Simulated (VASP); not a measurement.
Cd2SnO3:

```xyz
6
Lattice="4.0926 0.0000 0.0000 -2.0463 3.5443 0.0000 0.0000 0.0000 8.2605" Properties=species:S:1:pos:R:3 pbc="T T T"
Cd    2.0463    1.1814    2.0603
Cd    2.0463    1.1814    6.2003
Sn    0.0000    0.0000    0.0000
O     0.0000    0.0000    4.1303
O     0.0000    2.3629    0.0000
O     0.0000    2.3629    4.1303
```

The cell was generated, and may not be a known phase.

| Item | Value |
| --- | --- |
| Program | VASP 6.6.1 |
| Task | relaxation of cell and atoms |
| Functional | PBE |
| Potentials or basis | VASP PAW PBE potentials, release 64 (Cd, Sn_d, O) |
| Cutoff | 600 eV |
| k mesh | 6 × 6 × 2 |
| Occupations | gaussian, width 0.1 eV |
| Spin | no spin polarisation |

At the start: pressure -8.1 GPa; volume 19.97 Å³/atom.

Task: How do energy, volume and symmetry change on relaxing?

Result: Over 10 steps the energy falls by 434.6 meV/atom and the volume is 16.50 Å³/atom (-17.4 %); space group P-6m2 (No. 187, to 0.1 Å) before and after.

Step by step:
| step | energy change (eV) | largest force (eV/Å) | pressure (GPa) | volume (Å³) |
| --- | --- | --- | --- | --- |
| 1 | 0.0000 | 1.8631 | -8.10 | 119.82 |
| 2 | -1.0362 | 2.3911 | -3.11 | 103.14 |
| 3 | -1.3200 | 2.6668 | 5.68 | 91.50 |
| 4 | -1.9516 | 1.6919 | 7.94 | 88.75 |
| 5 | -2.1180 | 0.1952 | 13.56 | 86.07 |
| 6 | -2.5557 | 0.6976 | 2.09 | 97.70 |
| 7 | -2.5573 | 0.6497 | 2.58 | 96.92 |
| 8 | -2.6054 | 0.0601 | 0.19 | 98.82 |
| 9 | -2.6063 | 0.0216 | -0.17 | 99.14 |
| 10 | -2.6077 | 0.0242 | -0.01 | 99.00 |

Final structure:
```xyz
6
Lattice="3.7927 0.0000 0.0000 -1.8964 3.2846 0.0000 0.0000 0.0000 7.9466" Properties=species:S:1:pos:R:3 pbc="T T T"
Cd    1.8964    1.0949    2.5701
Cd    1.8964    1.0949    5.3766
Sn   -1.8964    3.2846    0.0000
O    -1.8964    3.2846    3.9733
O     0.0000    2.1897    0.0000
O     0.0000    2.1897    3.9733
```

Caveat: the k points lie up to 0.40 Å⁻¹ apart in the final cell, too coarse for converged energies and pressures of a metal; the volume moved by over 15 % at a fixed basis, so the end points are rough.

Run time: the PBE cell relaxation behind this (6 atoms in its input) needed 15 min of wall time on one MPI rank of AMD EPYC 7R13 (Zen 3). The command was `mpirun -np 1 vasp_std > vasp.out`. The host was shared with other jobs.
